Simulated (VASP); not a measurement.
# EuMn3: single point with PBE

The system is EuMn3.

```
Eu Mn
1.0
     4.12634    0.00000    0.00000
     0.00000    4.20887    0.00000
     0.00000    0.00000    4.12634
Eu Mn
1 3
Direct
  0.00000 0.00000 0.00000
  0.00000 0.50000 0.50000
  0.50000 0.50000 0.00000
  0.50000 0.00000 0.50000
```

```yaml
Program: VASP 6.6.1
Task: single point
Functional: PBE
Potentials_or_basis: VASP PAW PBE potentials, release 64 (Eu, Mn_pv)
Cutoff: 520 eV
k_mesh: 8 × 8 × 8
Occupations: gaussian, width 0.05 eV
Spin: collinear spin, ferrimagnetic start
Starting_moments: "[7.19, -3.77, -3.77, -3.77] μB"
```

```yaml
Pressure: -1.2 GPa
Net_moment: -3.65 μB per cell
Site_moments: Eu +6.47; Mn -3.41, -3.38 (each value once) μB
Valence_electrons_inside_the_program's_atomic_spheres: Eu 14.89; Mn 11.51, 11.52 (each value once)
```

Stress tensor (GPa, compression positive):
```
-0.83  0.00  0.00
 0.00 -1.88  0.00
 0.00  0.00 -0.83
```

Levels at points of the mesh, in eV from the Fermi level:
Spin up:
```csv
k point,band 23,band 24,band 25,band 26,band 27,band 28,band 29,band 30,band 31,band 32
"(0.00, 0.00, 0.00)",-0.83,-0.75,-0.74,-0.74,-0.66,0.91,1.02,1.02,2.11,2.22
"(0.50, 0.00, 0.00)",-0.78,-0.48,-0.33,-0.16,-0.09,0.12,0.37,0.43,1.24,1.46
"(0.00, 0.50, 0.00)",-0.79,-0.36,-0.36,-0.20,-0.14,0.09,0.42,0.42,1.17,1.35
"(0.50, 0.50, 0.00)",-0.73,-0.69,-0.18,-0.18,0.20,0.43,0.47,0.49,0.50,0.77
"(0.50, 0.00, 0.50)",-0.73,-0.68,-0.31,-0.31,0.15,0.41,0.48,0.48,0.48,0.71
"(0.50, 0.50, 0.50)",-0.75,-0.75,0.24,0.61,0.61,0.69,1.03,1.08,1.13,1.13
```
Spin down:
| k point | band 28 | band 29 | band 30 | band 31 | band 32 | band 33 |
| --- | --- | --- | --- | --- | --- | --- |
| (0.00, 0.00, 0.00) | -0.66 | -0.61 | 2.10 | 2.33 | 2.33 | 2.68 |
| (0.50, 0.00, 0.00) | -1.62 | -1.25 | -0.66 | 1.83 | 1.98 | 2.41 |
| (0.00, 0.50, 0.00) | -1.60 | -1.20 | -0.61 | 2.02 | 2.02 | 2.49 |
| (0.50, 0.50, 0.00) | -1.68 | -1.35 | -0.92 | 0.82 | 0.87 | 3.04 |
| (0.50, 0.00, 0.50) | -1.65 | -1.34 | -0.94 | 0.96 | 0.96 | 3.01 |
| (0.50, 0.50, 0.50) | -0.83 | -0.83 | 1.40 | 1.51 | 1.51 | 1.56 |

Run time: 21 min on 1 thread of Intel Xeon 8481C (shared host), peak memory 0.46 GiB.

Caveat: spin-orbit coupling is left out, which moves the levels of the heavy elements; semilocal functionals describe open f shells poorly, which spoils levels, moments and volumes. The state reached can hang on the start; a lower one may exist.
